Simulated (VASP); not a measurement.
## BP: single point with PBE

The system is BP.

```
B P
1.0
     3.21603    0.00000    0.00000
     0.00000    4.54816    0.00000
     0.00000    0.00000    3.21603
B P
2 2
Direct
  0.00000 0.00000 0.00000
  0.50000 0.50000 0.50001
  0.50000 0.25000 0.00000
  0.00000 0.75000 0.50001
```

```yaml
Program: VASP 6.6.1
Task: single point
Functional: PBE
Potentials_or_basis: VASP PAW PBE potentials, release 64 (B, P)
Cutoff: 500 eV
k_mesh: 8 × 6 × 8
Occupations: gaussian, width 0.02 eV
Spin: no spin polarisation
```

```yaml
Pressure: -0.2 GPa
Band_gap_on_the_k_mesh: 1.24 eV
```

Levels at points of the mesh, in eV from the valence-band top:
```tsv
k point	band 6	band 7	band 8	band 9	band 10	band 11
(0.00, 0.00, 0.00)	0.00	0.00	0.00	1.35	1.67	3.39
(0.50, 0.00, 0.00)	-5.21	-1.92	-1.92	3.85	3.85	6.35
(0.00, 0.00, 0.50)	-5.21	-1.92	-1.92	3.85	3.85	6.35
(0.00, 0.50, 0.00)	-2.72	-2.72	-2.72	1.82	1.82	4.95
(0.50, 0.50, 0.00)	-1.75	-1.75	-1.75	3.74	3.74	4.71
(0.00, 0.50, 0.50)	-1.75	-1.75	-1.75	3.74	3.74	4.71
(0.50, 0.00, 0.50)	-4.09	-4.09	-4.09	1.35	1.35	1.67
(0.50, 0.50, 0.50)	-5.64	-5.43	-5.43	5.34	5.34	6.76
```

Wall time 42 s on 1 thread of Intel Xeon 8481C (shared host), peak memory 0.19 GiB.

A k mesh can miss the band edges.
